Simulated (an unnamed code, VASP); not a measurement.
## One calculation of TiO, two programs

The input INCAR:

```
SYSTEM = TiO
PREC = Accurate ; ENCUT = 600
EDIFF = 1E-6 ; ISMEAR = 0
SIGMA = 0.1 ; LREAL = .False.
LASPH = .True. ; NELM = 80
ALGO = Normal ; ISIF = 3
LWAVE = .False. ; LCHARG = .False.
GGA = PS ; IBRION = 2
NSW = 70 ; EDIFFG = -0.005
```

Contents of KPOINTS:

```
Automatic mesh
0
Gamma
  10 10 10
  0 0 0
```

POSCAR

```
TiO
1.0
    4.0790869928      0.0000000000      0.0000000000
    0.0000000000      4.0790869928      0.0000000000
    0.0000000000      0.0000000000      4.0790869928
Ti O
3 3
Direct
    0.5000000000      0.5000000000      0.0000000000
    0.0000000000      0.5000000000      0.5000000000
    0.5000000000      0.0000000000      0.5000000000
    0.0000000000      0.5000000000      0.0000000000
    0.5000000000      0.0000000000      0.0000000000
    0.0000000000      0.0000000000      0.5000000000
```

Input for the unnamed code:

```yaml
crystal:
  lattice:
    - [4.0790869928, 0.0, 0.0]
    - [0.0, 4.0790869928, 0.0]
    - [0.0, 0.0, 4.0790869928]
  atoms:
    - { symbol: Ti, position: [0.5, 0.5, 0.0] }
    - { symbol: Ti, position: [0.0, 0.5, 0.5] }
    - { symbol: Ti, position: [0.5, 0.0, 0.5] }
    - { symbol: O, position: [0.0, 0.5, 0.0] }
    - { symbol: O, position: [0.5, 0.0, 0.0] }
    - { symbol: O, position: [0.0, 0.0, 0.5] }
basis:
  ecutwfc: 420
kpoints:
  mp_grid: { grid: [10, 10, 10] }
hamiltonian:
  xc: pbesol
scf:
  occupations: { method: gaussian, width: 0.1 }
output:
  forces: true
  stress: true
  eigenvalues: true
relax:
  adjacent_minimum: "off"
  f_tol: 0.005
  max_steps: 50
  cell: { stress_tol: 0.05 }
```

Alike in both runs: task relaxation of cell and atoms; functional PBEsol; k mesh 10 × 10 × 10; occupations gaussian, width 0.1 eV; no spin polarisation.

|  | VASP | unnamed code |
| --- | --- | --- |
| version | VASP 6.6.1 | unnamed code |
| potentials or method | VASP PAW PBE potentials, release 64 (Ti_sv, O) | scalar-relativistic, plane waves, PAW |
| plane-wave cutoff (eV) | 600 | 420 |
| valence electrons in the cell | 54 | 54 |

|  | VASP | unnamed code | unnamed code less VASP |
| --- | --- | --- | --- |
| gap on the k mesh at the Fermi level, each at its own relaxed structure (eV) | none | none | - |
| relaxed volume (Å³/atom) | 10.95 | 10.94 | -0.011 |
| relaxed length of the cell vector where the two differ most in proportion (Å) | 4.035 | 4.034 | -0.0014 |

VASP's potentials were made for PBE, not for PBEsol. A gap of «none» marks a metal or a gap that the smearing closes.

Cost of the runs:

- unnamed code: 14 s of wall time on 1 thread of an AMD EPYC 9R45 (Zen 5), started by `dft run input.yaml --threads 1 --pin off --max-ram 2560MiB --backend cpu --events-out ev --progress --plain --runs-dir out`.

Each run was timed once on a shared host, so it is rough. The unnamed code's time covers its whole relaxation, of 7 steps. The unnamed code was a development build.
